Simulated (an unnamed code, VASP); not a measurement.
Two plane-wave programs on BaTiO3

```
Ba Ti O
1.0
     2.84013    1.63975    2.33140
    -2.84013    1.63975    2.33140
     0.00000   -3.27950    2.33140
Ba Ti O
1 1 3
Direct
  0.00126 0.00126 0.00126
  0.51467 0.51467 0.51467
  0.48824 0.97869 0.48824
  0.48824 0.48824 0.97869
  0.97869 0.48824 0.48824
```

Alike in both runs: functional r2SCAN; k mesh 9 × 9 × 9; occupations gaussian, width 0.02 eV; no spin polarisation.

The unnamed code relaxed the structure, and its values are those at the end. VASP's run is a single point on that final structure, the one shown.

```csv
,VASP,unnamed code
version,VASP 6.6.1,unnamed code
potentials or method,"VASP PAW PBE potentials, release 64 (Ba_sv, Ti_sv, O)","scalar-relativistic, plane waves, PAW"
plane-wave cutoff (eV),660,600
valence electrons in the cell,40,40
```

The unnamed code gave:

| Property | Result |
| --- | --- |
| gap on the k mesh at the Fermi level (eV) | 2.90 |
| least direct gap on the mesh (eV) | 3.29 |
| pressure (GPa) | 0.0 |
| rms of the force components (eV/Å) | 0.000 |

Task: Estimate VASP's values.

Result: gap on the k mesh at the Fermi level (eV): 2.88; least direct gap on the mesh (eV): 3.31; pressure (GPa): 1.7; rms of the force components (eV/Å): 0.059.

VASP's potentials were made for PBE, not for r2SCAN.

Spin-orbit coupling is off throughout.

Cost of the runs:

|  | unnamed code | VASP |
| --- | --- | --- |
| wall time | 37 s | not given |
| run on | 4 threads | 1 core |
| processor | Intel Xeon 6975P-C (Granite Rapids) | virtual AMD Turin |
| launch command | `dft run input.yaml --threads 4 --pin off --max-ram 10240MiB --backend cpu --events-out ev --progress --plain --runs-dir out` | `mpirun -np 1 vasp_std > vasp.out` |

Each run was timed once on a shared host, so it is rough. The unnamed code's time covers its whole relaxation, of 8 steps. The unnamed code was a development build.
